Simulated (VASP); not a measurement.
Input of a VASP 6.6.1 run:

The input INCAR:

```
PREC     = Accurate       # precision mode
ENCUT    = 520            # plane-wave cutoff, eV
EDIFF    = 1E-6           # SCF threshold, eV
ISMEAR   = -1             # smearing method
SIGMA    = 0.01           # smearing width, eV
LREAL    = Auto         
LASPH    = T              # aspherical terms in the spheres
NELM     = 200            # most SCF steps
ALGO     = Normal         # electronic algorithm
ISIF     = 2              # what is computed and relaxed
LWAVE    = F              # write WAVECAR
LCHARG   = F              # write CHGCAR
ISPIN    = 2              # spin polarisation
MAGMOM   = 0 0 0 0 0 0.01 0 0 0 0.01 0 0 0 0.03 0 0 -0.01 0 0 0 0.14 0 0 0 0.14 0 0 0 0.01 0 0.01 0.22 # initial moments
LORBIT   = 11             # projections on sites
NUPDOWN  = 1.0            # fixed moment
GGA      = PE             # functional
NBANDS   = 90             # bands
GGA_COMPAT= F
```

Contents of KPOINTS:

```
Automatic mesh
0
Gamma
  1 1 1
```

Contents of POSCAR:

```
Al16SiN15
1.0
    6.2595139326      0.0000000578      0.0000000000
   -3.1297570163      5.4208980521      0.0000000000
    0.0000000000      0.0000000000     10.0348065068
Al N Si
16 15 1
Direct
    0.3368422427      0.1643731295      0.2510611880
    0.1655467736      0.3353805483      0.5000728183
    0.3304946828      0.1705790313      0.7567006826
    0.1675019638      0.3331680244      1.0077643417
    0.3379901480      0.6705874582      0.2515249574
    0.1966035186      0.8588377883      0.5155012623
    0.3298541947      0.6604070160      0.7567677136
    0.1767229271      0.8373697679      0.9929320691
    0.8304866636      0.1631714720      0.2514200403
    0.6427681508      0.3048508143      0.5153958906
    0.8404125830      0.1709472475      0.7568335223
    0.6633451225      0.3241625692      0.9929849715
    0.8396165167      0.6616476049      0.2006217129
    0.6488180375      0.8519859050      0.5212936124
    0.8338941067      0.6672376531      0.7485077165
    0.6644089331      0.8361453309      0.9949479156
    0.3308010049      0.1708675553      0.4413101674
    0.1691327253      0.3320240477      0.1963986259
    0.3296769930      0.1710811601      0.9410190515
    0.1678283517      0.3326910787      0.6902029355
    0.3318347052      0.6745563459      0.4440680191
    0.1859018408      0.8386109499      0.1774369216
    0.3302917571      0.6601618524      0.9412422164
    0.1762527695      0.8371598160      0.7023732423
    0.8263449057      0.1687803988      0.4439340915
    0.6625601267      0.3154945434      0.1774687855
    0.8401860415      0.1701973809      0.9413570384
    0.6641064259      0.3248783156      0.7023539195
    0.6661009038      0.8349970579      0.1819548029
    0.8334448959      0.6673153100      0.9429037610
    0.6642270162      0.8366525963      0.7048107252
    0.8311351310      0.6705795908      0.4216327549
```

Potentials or basis: VASP PAW PBE potentials, release 64 (Al, N, Si).

Run with:

```bash
$ cat potpaw_PBE.64/Al/POTCAR potpaw_PBE.64/N/POTCAR potpaw_PBE.64/Si/POTCAR > POTCAR
$ mpirun -np 1 vasp_gam > vasp.out
```

Task: Estimate the largest force.

Result: 1.048 eV/Å.

Task: What does it give for the pressure?

Result: 11.8 GPa.

Forces in eV/Å, atoms in the order of the input:
```
Al   0.191 -0.113 -0.604
Al  -0.134  0.072 -0.332
Al   0.272 -0.152 -0.357
Al  -0.111  0.056 -0.678
Al   0.217  0.062 -0.676
Al  -0.132  0.224 -0.396
Al   0.061  0.059 -0.348
Al  -0.021  0.132 -0.375
Al   0.055 -0.221 -0.672
Al  -0.258 -0.002 -0.388
Al  -0.026 -0.084 -0.342
Al  -0.119 -0.052 -0.378
Al  -0.106  0.064 -0.369
Al  -0.427  0.246 -0.466
Al   0.226 -0.135 -0.359
Al  -0.239  0.140 -0.270
N    0.556 -0.322  0.828
N   -0.252  0.138  0.993
N    0.083 -0.045  0.364
N   -0.170  0.117  0.044
N    0.274 -0.047  0.599
N   -0.254 -0.003  0.350
N    0.205 -0.139  0.348
N   -0.200  0.120  0.573
N    0.165 -0.202  0.599
N   -0.122  0.212  0.353
N    0.240 -0.094  0.342
N   -0.223  0.116  0.565
N   -0.161  0.087  0.101
N    0.239 -0.129  0.629
N   -0.106  0.052  0.477
Si   0.280 -0.158 -0.154
```

Caveat: the k points lie up to 1.16 Å⁻¹ apart, too coarse for converged energies, forces and pressures; the total moment is fixed, so each spin has its own Fermi level and the state may be an excited one.

The PBE single point behind this (32 atoms in its input) took 3.2 min (wall time) on one MPI rank of Intel Xeon (Emerald Rapids). The host was shared with other jobs.
